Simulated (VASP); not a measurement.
Write the native input for VASP 6.6.1 that does the following.

```yaml
Task: single point
Functional: PBE
Dispersion: D3(BJ)
Potentials_or_basis: VASP PAW PBE potentials, release 64 (Zr_sv, O)
Cutoff: 520 eV
k_mesh: 9 × 9 × 1
Occupations: gaussian, width 0.02 eV
Spin: no spin polarisation
Dipole_correction: yes
Further_INCAR_settings: ALGO = Normal; EDIFF = 1e-06; NBANDS = 19; NELMDL = -8
```

The structure of ZrO2 lies in POSCAR:

```
ZrO2
1.0
    3.2662047435      0.0000000000      0.0000000000
   -1.6331023717      2.8286162818      0.0000000000
    0.0000000000      0.0000000000     32.0000000000
Zr O
1 2
Direct
    0.0000000000      0.0000000000      0.5000000000
    0.3333333333      0.6666666667      0.5302432431
    0.6666666667      0.3333333333      0.4697567569
```

One way to write it, as run:

INCAR

```
PREC = Accurate ; ENCUT = 520
EDIFF = 1E-6 ; ISMEAR = 0
SIGMA = 0.02 ; LREAL = False
LASPH = True ; NELM = 120
ALGO = Normal ; ISIF = 2
LWAVE = False ; LCHARG = False
LDIPOL = True ; IDIPOL = 3
DIPOL = 0.5 0.5 0.500 ; GGA = PE
IVDW = 12 ; NBANDS = 19
GGA_COMPAT = False ; NELMDL = -8
```

KPOINTS

```
regular mesh
0
Gamma
  9 9 1
```

Potentials or basis: VASP PAW PBE potentials, release 64 (Zr_sv, O).

Command:

```sh
$ cat potpaw_PBE.64/Zr_sv/POTCAR potpaw_PBE.64/O/POTCAR > POTCAR
$ mpirun -np 1 vasp_std > vasp.out
```

Results of the run:

The largest force is 0.023 eV/Å and the band gap on the k mesh is 4.48 eV (least direct gap 4.72 eV). The dispersion energy per atom is -0.121 eV.

Wall time 110 s on 1 thread of Intel Xeon 8481C, on a shared host, peak memory 0.37 GiB.
